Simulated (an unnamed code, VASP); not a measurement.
# Two plane-wave programs on Rb

```xyz
1
Lattice="-2.8060 2.9638 2.9638 2.8060 -2.6482 2.6482 2.8060 2.6482 -2.6482" Properties=species:S:1:pos:R:3 pbc="T T T"
Rb    0.0000    0.0000    0.0000
```

Change from the starting cell: strain +0.1125 x Voigt [0, 0, 0, 1, 0, 0], atoms carried along.

Alike in both runs: task single point; functional PBEsol; k mesh 12 × 12 × 12; occupations gaussian, width 0.15 eV; no spin polarisation.

```csv
,VASP,unnamed code
version,VASP 6.6.1,unnamed code
potentials or method,"VASP PAW PBE potentials, release 64 (Rb_sv)","scalar-relativistic, plane waves, PAW"
plane-wave cutoff (eV),520,420
valence electrons in the cell,9,9
```

```csv
,VASP,unnamed code,unnamed code less VASP
gap on the k mesh at the Fermi level (eV),none,none,-
pressure (GPa),0.0,0.0,0.00
"traceless stress, the component that is largest in VASP (GPa)",-0.22,-0.22,0.000
```

VASP's potentials were made for PBE, not for PBEsol. A gap of «none» marks a metal or a gap that the smearing closes.

Run times:

|  | VASP | unnamed code |
| --- | --- | --- |
| wall time | not given | 12 s |
| run on | 1 core | 1 thread |
| processor | AMD EPYC 9R45 (Zen 5) | Arm Neoverse V1 |
| launch command | `mpirun -np 1 vasp_std > vasp.out` | `dft run input.yaml --threads 1 --pin off --max-ram 2560MiB --backend cpu --events-out ev --progress --plain --runs-dir out` |

Each time is that of a single run on a host shared with other jobs, which can slow it. A time includes anything else that the run computed. The unnamed code was a development build. These times show the scale of the cost.
